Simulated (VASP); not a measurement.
Wanted: the native input for a VASP 6.6.1 run.

- Task: single point
- Functional: r2SCAN
- Potentials or basis: VASP PAW PBE potentials, release 64 (Au)
- Cutoff: 520 eV
- k mesh: 20 × 20 × 20
- Occupations: gaussian, width 0.15 eV
- Spin: no spin polarisation
- Dipole correction: no
- Further INCAR settings: ALGO = Normal; EDIFF = 1e-07; NBANDS = 12

Au:

```
Au
1.0
     0.00000    2.14778    2.09664
     2.14778    0.00000    2.09664
     2.14778    2.14778    0.00000
Au
1
Direct
  0.00000 0.00000 0.00000
```

This cell differs from its parent crystal: strain +0.050 along x and y, +0.025 along z.

These files were run (other wordings do the same):

POSCAR

```
Au
1.0
    0.0000000000      2.1477750000      2.0966375000
    2.1477750000      0.0000000000      2.0966375000
    2.1477750000      2.1477750000      0.0000000000
Au
1
Direct
    0.0000000000      0.0000000000      0.0000000000
```

INCAR.step1

```
PREC = Accurate
ENCUT = 520
ISMEAR = 0
SIGMA = 0.15
LREAL = False
LASPH = True
NELM = 80
NBANDS = 12
GGA = PE
ALGO = Normal
EDIFF = 1E-4
LWAVE = True
LCHARG = False
```

INCAR.step2

```
PREC = Accurate
ENCUT = 520
EDIFF = 1E-7
ISMEAR = 0
SIGMA = 0.15
LREAL = False
LASPH = True
NELM = 80
ALGO = Normal
ISIF = 2
LWAVE = False
LCHARG = True
METAGGA = R2SCAN
LMIXTAU = True
LELF = True
LVHAR = True
NBANDS = 12
ISTART = 1
```

KPOINTS

```
regular mesh
0
Gamma
  20 20 20
```

Potentials or basis: VASP PAW PBE potentials, release 64 (Au).

Launch:

```console
$ cat potpaw_PBE.64/Au/POTCAR > POTCAR
$ cp INCAR.step1 INCAR
$ mpirun -np 1 vasp_std > vasp.out
$ cp INCAR.step2 INCAR
$ mpirun -np 1 vasp_std > vasp.out
```

Results of the run:

| Item | Value |
| --- | --- |
| Pressure | -11.1 GPa |
| Band gap on the k mesh | zero (an odd number of electrons rules out a gap without spin polarisation) |

Caveat: the cell differs from its parent crystal (strain +0.050 along x and y, +0.025 along z); the cell stands under tension; the PAW data sets were made with another functional, which shifts forces and pressure a little; spin-orbit coupling is left out, which moves the levels of the heavy elements.

Run time: 5.2 min on 1 thread of Intel(R) Xeon(R) Platinum 8259CL CPU @ 2.50GHz (Skylake/Cascade Lake) (shared host), peak memory 0.27 GiB.
